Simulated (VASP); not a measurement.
# SiO2 (I4/mmm) in VASP: notebook, part 2 of 2

VASP 6.6.1.

## Step 3: Single point, r2SCAN (16.89 Å³/atom)

This run uses another cell than the first one, of 16.89 Å³/atom.

POSCAR

```
SiO2
1.0
   -4.4135446971      4.4135446971      2.6018609217
    4.4135446971     -4.4135446971      2.6018609217
    4.4135446971      4.4135446971     -2.6018609217
Si O
4 8
Direct
    0.1773814689      0.1773814689      0.3547629378
    0.8226185311      0.1773814689      0.0000000000
    0.1773814689      0.8226185311      0.0000000000
    0.8226185311      0.8226185311      0.6452370622
    0.5000000000      0.5000000000      0.5000000000
    0.0000000000      0.5000000000      0.0000000000
    0.5000000000      0.0000000000      0.0000000000
    0.0000000000      0.0000000000      0.5000000000
    0.0000000000      0.2113596672      0.2113596672
    0.7886403328      0.0000000000      0.7886403328
    0.2113596672      0.0000000000      0.2113596672
    0.0000000000      0.7886403328      0.7886403328
```

INCAR.step1

```
ALGO = Normal ; EDIFF = 1E-4
ENCUT = 520 ; GGA = PE
ISMEAR = 0 ; LASPH = T
LCHARG = F ; LREAL = F
LWAVE = T ; NBANDS = 44
NELM = 80 ; PREC = Accurate
SIGMA = 0.02
```

INCAR.step2

```
ALGO = Normal ; EDIFF = 1E-7
ENCUT = 520 ; ISIF = 2
ISMEAR = 0 ; ISTART = 1
LASPH = T ; LCHARG = F
LMIXTAU = T ; LREAL = F
LWAVE = F ; METAGGA = R2SCAN
NBANDS = 44 ; NELM = 80
PREC = Accurate ; SIGMA = 0.02
```

KPOINTS

```
k-points
0
Gamma
  6 6 6
```

Potentials or basis: VASP PAW PBE potentials, release 64 (Si, O).

Started as:

```console
cat potpaw_PBE.64/Si/POTCAR potpaw_PBE.64/O/POTCAR > POTCAR
cp INCAR.step1 INCAR
mpirun -np 1 vasp_std > vasp.out
cp INCAR.step2 INCAR
mpirun -np 1 vasp_std > vasp.out
```

OUTCAR:

```text
EDIFF = 1E-7
   ENCUT = 520
   ISIF = 2
   ISMEAR = 0
   ISTART = 1
   LASPH = T
   LREAL = F
   METAGGA = R2SCAN
   NELM = 80
   PREC = Accurate

 ion  position               nearest neighbor table
   1  0.177  0.177  0.355-   5 1.59   8 1.59   9 1.59  11 1.59   2 3.13   3 3.13
   2  0.823  0.177  0.000-   6 1.59   7 1.59   9 1.59  10 1.59   1 3.13   4 3.13
   3  0.177  0.823  0.000-   6 1.59   7 1.59  11 1.59  12 1.59   1 3.13   4 3.13
   4  0.823  0.823  0.645-   5 1.59   8 1.59  10 1.59  12 1.59   2 3.13   3 3.13
   5  0.500  0.500  0.500-   1 1.59   4 1.59
   6  0.000  0.500  0.000-   2 1.59   3 1.59
   7  0.500  0.000  0.000-   2 1.59   3 1.59
   8  0.000  0.000  0.500-   1 1.59   4 1.59
   9  0.000  0.211  0.211-   1 1.59   2 1.59
  10  0.789  0.000  0.789-   4 1.59   2 1.59
  11  0.211  0.000  0.211-   1 1.59   3 1.59
  12  0.000  0.789  0.789-   4 1.59   3 1.59

  LATTYP: Found a body centered tetragonal cell.
 ALAT       =     8.8270893942
 C/A-ratio  =     0.5895172928

  Lattice vectors:

 A1 = (  -4.4135446971,   4.4135446971,   2.6018609217)
 A2 = (   4.4135446971,  -4.4135446971,   2.6018609217)
 A3 = (   4.4135446971,   4.4135446971,  -2.6018609217)

Analysis of symmetry for initial positions (statically):
=====================================================================
 Subroutine PRICEL returns:
 Original cell was already a primitive cell.

 Routine SETGRP: Setting up the symmetry group for a
 body centered tetragonal supercell.

 Subroutine GETGRP returns: Found 16 space group operations
 (whereof 16 operations were pure point group operations)
 out of a pool of 16 trial point group operations.

The static configuration has the point symmetry D_4h.

Analysis of symmetry for dynamics (positions and initial velocities):
=====================================================================
 Subroutine PRICEL returns:
 Original cell was already a primitive cell.

 Routine SETGRP: Setting up the symmetry group for a
 body centered tetragonal supercell.

 Subroutine GETGRP returns: Found 16 space group operations
 (whereof 16 operations were pure point group operations)
 out of a pool of 16 trial point group operations.

The dynamic configuration has the point symmetry D_4h.

 Subroutine INISYM returns: Found 16 space group operations
 (whereof 16 operations are pure point group operations),
 and found     1 'primitive' translations

----------------------------------------------------------------------------------------

                                     Primitive cell

  volume of cell :     202.7305

  direct lattice vectors                    reciprocal lattice vectors
    -4.413544697  4.413544697  2.601860922     0.000000000  0.113287626  0.192170149
     4.413544697 -4.413544697  2.601860922     0.113287626  0.000000000  0.192170149
     4.413544697  4.413544697 -2.601860922     0.113287626  0.113287626  0.000000000

  length of vectors
[... 59 lines left out ...]
  0.000000  0.000000  0.000000      1.000000
  0.166667 -0.000000  0.000000      8.000000
  0.333333 -0.000000  0.000000      8.000000
  0.500000 -0.000000  0.000000      4.000000
  0.166667  0.166667  0.000000      8.000000
  0.333333  0.166667  0.000000     16.000000
[... 16 lines left out ...]
 -0.333333 -0.333333  0.166667      8.000000
 -0.166667 -0.333333  0.166667      8.000000
 [... further k-points ...]
   k-points           NKPTS =     30   k-points in BZ     NKDIM =     30   number of bands    NBANDS=     44
   number of dos      NEDOS =    301   number of ions     NIONS =     12
   total plane-waves  NPLWV = 125000
   dimension x,y,z NGX =    50 NGY =   50 NGZ =   50
   dimension x,y,z NGXF=   100 NGYF=  100 NGZF=  100
   ions per type =               4   8
   NGX,Y,Z   is equivalent  to a cutoff of  12.29, 12.29, 12.29 a.u.
   NGXF,Y,Z  is equivalent  to a cutoff of  24.58, 24.58, 24.58 a.u.
 SYSTEM =  unknown system
   PREC   = accura    normal or accurate (medium, high low for compatibility)
   ISTART =      1    job   : 0-new  1-cont  2-samecut
   ICHARG =      0    charge: 1-file 2-atom 10-const
   ISPIN  =      1    spin polarized calculation?
   LNONCOLLINEAR =      F non collinear calculations
   LSORBIT =      F    spin-orbit coupling
   LASPH  =      T    aspherical Exc in radial PAW
   ENCUT  =  520.0 eV  38.22 Ry    6.18 a.u.  12.57 12.57 12.57*2*pi/ulx,y,z
   NELM   =     80;   NELMIN=  2; NELMDL=  0     # of ELM steps
   EDIFF  = 0.1E-06   stopping-criterion for ELM
   LREAL  =      F    real-space projection
   EDIFFG = 0.1E-05   stopping-criterion for IOM
   NSW    =      0    number of steps for IOM
   IBRION =     -1    ionic relax: 0-MD 1-quasi-New 2-CG
   NFREE  =      0    steps in history (QN), initial steepest desc. (CG)
   ISIF   =      2    stress and relaxation
   ISYM   =      2    0-nonsym 1-usesym 2-fastsym
   POTIM  = 0.5000    time-step for ionic-motion
   TEBEG  =    0.0;   TEEND  =   0.0 temperature during run
   PSTRESS=    0.0 pullay stress
   NELECT =      64.0000    total number of electrons
   NUPDOWN=      -1.0000    fix difference up-down
   EMIN   =  10.00;   EMAX   =-10.00  energy-range for DOS
   EFERMI =   0.00;   METHOD = LEGACY
   ISMEAR =     0;   SIGMA  =   0.02  broadening in eV -4-tet -1-fermi 0-gaus
   EFERMI_NEDOS =   21; number of points for ismear=-14 and -15
   IALGO  =     38    algorithm
   IMIX   =      4    mixing-type and parameters
     AMIX     =   0.40;   BMIX     =  1.00
     AMIX_MAG =   1.60;   BMIX_MAG =  1.00
  volume/ion in A,a.u.               =      16.89       114.01
  Fermi-wavevector in a.u.,A,eV,Ry     =   1.114710  2.106496 16.906296  1.242578
  Thomas-Fermi vector in A             =   2.251307
   LORBIT       =      0    0 simple, 1 ext, 2 COOP (PROOUT), +10 PAW based schemes
   METAGGA = R2SCAN    functional components
   LHFCALC =     F    Hartree Fock is set to
   AEXX    =    0.0000 exact exchange contribution
   IVDW    =     0    specifies the selected vdW correction
   LEPSILON=     F    determine dielectric tensor
   LRPA    =     F    only Hartree local field effects (RPA)
 non-spin polarized calculation
 Gauss-broadening in eV      SIGMA  =   0.02
  energy-cutoff  :      520.00
  volume of cell :      202.73
 maximum number of plane-waves:      5493
   NGX = 25   NGY = 25   NGZ = 25

 number of electron      63.9999999 magnetization

 Free energy of the ion-electron system (eV)
  ---------------------------------------------------
  ext. energy  EPLUGINS =         0.00000000
  ---------------------------------------------------
  free energy    TOTEN  =      -118.92688356 eV

  energy without entropy =     -118.92688356  energy(sigma->0) =     -118.92688356

 E-fermi :  -1.1266     XC(G=0):  -7.7512

 val. band max:       -1.2835719313   @ k =   0.0000   0.0000   0.0000
 cond. band min:       4.8020165892   @ k =   0.0000   0.0000   0.0000
 fundamental gap:      6.0855885205
 Fermi energy:        -1.1266111206

 k-point     1 :       0.0000    0.0000    0.0000
  band No.  band energies     occupation
      1     -21.9282      2.00000
      2     -21.0169      2.00000
      3     -20.4925      2.00000
      4     -20.4925      2.00000
      5     -19.8624      2.00000
      6     -19.8562      2.00000
[... 1117 lines left out ...]
     43      10.9128      0.00000
     44      11.1059      0.00000

 [... further k-points ...]
[... 5 lines left out ...]
  --------------------------------------------------------------------------------------
  -------------------------------------------------------------------------------------
  Total        5.6679751      5.6679751      5.7659514      0.0000000      0.0000000     -0.0000000
  in kB       44.7939527     44.7939527     45.5682585      0.0000000      0.0000000     -0.0000000
  external PRESSURE =      45.0520547 kB  Pullay stress =       0.0000000 kB

 VOLUME and BASIS-vectors are now :
 -----------------------------------------------------------------------------
  energy-cutoff  :      520.00
  volume of cell :      202.73
      direct lattice vectors                 reciprocal lattice vectors
    -4.413544697  4.413544697  2.601860922     0.000000000  0.113287626  0.192170149
     4.413544697 -4.413544697  2.601860922     0.113287626  0.000000000  0.192170149
     4.413544697  4.413544697 -2.601860922     0.113287626  0.113287626  0.000000000

 POSITION                                       TOTAL-FORCE (eV/Angst)
 -----------------------------------------------------------------------------------
      1.56576      1.56576      0.00000         0.023089      0.023089     -0.000000
     -2.84778      2.84778      2.60186         0.023089     -0.023089      0.000000
      2.84778     -2.84778      2.60186        -0.023089      0.023089      0.000000
      2.84778      2.84778      2.60186        -0.023089     -0.023089      0.000000
      2.20677      2.20677      1.30093        -0.000000      0.000000     -0.000000
      2.20677     -2.20677      1.30093        -0.000000      0.000000     -0.000000
     -2.20677      2.20677      1.30093        -0.000000      0.000000     -0.000000
      2.20677      2.20677     -1.30093        -0.000000      0.000000     -0.000000
      1.86569      0.00000      0.00000        -0.022281      0.000000     -0.000000
      0.00000      6.96140      0.00000        -0.000000      0.022281     -0.000000
      0.00000      1.86569      0.00000        -0.000000     -0.022281     -0.000000
      6.96140      0.00000      0.00000         0.022281      0.000000     -0.000000
 -----------------------------------------------------------------------------------
    total drift:                               -0.000000     -0.000000      0.000000

  FREE ENERGIE OF THE ION-ELECTRON SYSTEM (eV)
  ---------------------------------------------------
  free  energy   TOTEN  =      -118.9268835621 eV

  energy  without entropy=     -118.9268835621  energy(sigma->0) =     -118.92688356
```

Run time: 43 min. Hardware: 1 thread of AMD EPYC 9755, shared host; peak memory 0.42 GiB.

Results:

| Property | Result |
| --- | --- |
| Free energy | -118.9269 eV |
| Pressure | 4.5 GPa |
| Largest force | 0.033 eV/Å |
| Band gap on the k mesh | 6.09 eV |

Forces in eV/Å, atoms in the order of the input:
```
Si   0.023  0.023  0.000
Si   0.023 -0.023  0.000
Si  -0.023  0.023  0.000
Si  -0.023 -0.023  0.000
O    0.000  0.000  0.000
O    0.000  0.000  0.000
O    0.000  0.000  0.000
O    0.000  0.000  0.000
O   -0.022  0.000  0.000
O    0.000  0.022  0.000
O    0.000 -0.022  0.000
O    0.022  0.000  0.000
```

Stress tensor (GPa, compression positive):
```
4.48 0.00 0.00
0.00 4.48 0.00
0.00 0.00 4.56
```

Caveat: the cell stands under pressure; the PAW data sets were made with another functional, which shifts forces and pressure a little.
